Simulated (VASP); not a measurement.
A run of VASP 6.6.1:

Contents of POSCAR:

```
RbBr
1.0
    4.0603273326      0.0000000000      0.0000000000
    0.0000000000      4.0603273326      0.0000000000
    0.0000000000      0.0000000000      4.1242532581
Rb Br
1 1
Direct
    0.0000000000      0.0000000000      0.0000000000
    0.5000000000      0.5000000000      0.5000000000
```

INCAR.step1

```
  ALGO = Normal
  EDIFF = 1E-5
  ENCUT = 520
  GGA = PE
  ISIF = 2
  ISMEAR = 0
  LASPH = True
  LCHARG = False
  LREAL = False
  LWAVE = True
  NBANDS = 15
  NELM = 60
  PREC = Accurate
  SIGMA = 0.01
```

The input INCAR.step2:

```
  ALGO = Normal
  EDIFF = 1E-6
  ENCUT = 520
  GGA = PE
  HFSCREEN = 0.2079
  ISIF = 2
  ISMEAR = 0
  ISTART = 1
  LASPH = True
  LCHARG = False
  LHFCALC = True
  LREAL = False
  LWAVE = False
  NBANDS = 15
  NELM = 60
  PREC = Accurate
  PRECFOCK = Normal
  SIGMA = 0.01
```

Contents of KPOINTS:

```
k-points
0
Gamma
  4 4 4
```

Potentials or basis: VASP PAW PBE potentials, release 64 (Rb_sv, Br).

Run with:

```bash
$ cat potpaw_PBE.64/Rb_sv/POTCAR potpaw_PBE.64/Br/POTCAR > POTCAR
$ cp INCAR.step1 INCAR
$ mpirun -np 1 vasp_std > vasp.out
$ cp INCAR.step2 INCAR
$ mpirun -np 1 vasp_std > vasp.out
```

Hardware: 1 thread of Intel(R) Xeon(R) Platinum 8259CL CPU @ 2.50GHz (Skylake/Cascade Lake), on a shared host.

Task: How long does it take, and how much memory?

Result: It took 7.2 min on 1 thread of Intel(R) Xeon(R) Platinum 8259CL CPU @ 2.50GHz (Skylake/Cascade Lake), with other jobs on the host, peak memory 0.29 GiB. Counts: k points 18.
